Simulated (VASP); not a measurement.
**C: single point with LDA**

C:

```
C
1.0
     2.44469    0.00000    0.00000
    -1.22234    2.11716    0.00000
     0.00000    0.00000    6.61354
C
4
Direct
  0.00000 0.00000 0.25000
  0.00000 0.00000 0.75000
  0.33333 0.66667 0.25000
  0.66667 0.33333 0.75000
```

```
Program                : VASP 6.6.1
Task                   : single point
Functional             : LDA
Potentials or basis    : VASP PAW LDA potentials, release 64 (C)
Cutoff                 : 600 eV
k mesh                 : 8 × 8 × 3
Occupations            : fermi-dirac, width 0.05 eV
Spin                   : no spin polarisation
Dipole correction      : no
Further INCAR settings : ALGO = Normal; EDIFF = 1e-06; NBANDS = 16
```

| Quantity | Value |
| --- | --- |
| Pressure | 0.4 GPa |

Stress tensor (GPa, compression positive):
```
 0.85  0.00  0.00
 0.00  0.85  0.00
 0.00  0.00 -0.46
```

Wall time 9.4 s on 1 thread of Intel(R) Xeon(R) Processor (Emerald Rapids), on a shared host, peak memory 0.13 GiB.
